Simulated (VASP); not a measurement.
Input of a VASP 6.6.1 run:

The input INCAR:

```
PREC = Accurate ; ENCUT = 520
EDIFF = 1E-7 ; ISMEAR = 0
SIGMA = 0.1 ; LREAL = False
LASPH = True ; NELM = 100
ALGO = Normal ; ISIF = 2
LWAVE = False ; LCHARG = False
GGA = PE ; NBANDS = 36
```

The input KPOINTS:

```
Automatic mesh
0
Gamma
  6 6 2
```

File POSCAR:

```
BaTa3O2
1.0
    3.5483469300      0.0000000000      0.0000000000
    0.0000000000      3.5483469300      0.0000000000
    0.0000000000      0.0000000000      7.7766666900
Ba Ta O
1 3 2
Direct
    0.0000000000      0.0000000000      0.0000000000
    0.5000000000      0.5000000000      0.0000000000
    0.0000000000      0.5000000000      0.3820000000
    0.5000000000      0.0000000000      0.6180000000
    0.0000000000      0.5000000000      0.7340000300
    0.5000000000      0.0000000000      0.2659999700
```

Potentials or basis: VASP PAW PBE potentials, release 64 (Ba_sv, Ta_pv, O).

Run with:

```console
$ cat potpaw_PBE.64/Ba_sv/POTCAR potpaw_PBE.64/Ta_pv/POTCAR potpaw_PBE.64/O/POTCAR > POTCAR
$ mpirun -np 1 vasp_std > vasp.out
```

(1) Predict the band gap on the k mesh.

(2) Predict the largest force.

Results:

(1) zero (an odd number of electrons rules out a gap without spin polarisation).

(2) 0.723 eV/Å.

Caveat: the k points lie up to 0.40 Å⁻¹ apart, too coarse for converged energies and pressures of a metal; spin-orbit coupling is left out, which moves the levels of the heavy elements.

Time and hardware: the PBE single point behind this (6 atoms in its input) needed 2 min of wall time on one MPI rank of Intel Xeon Platinum 8488C (Sapphire Rapids). The host was shared with other jobs, which can slow a run.
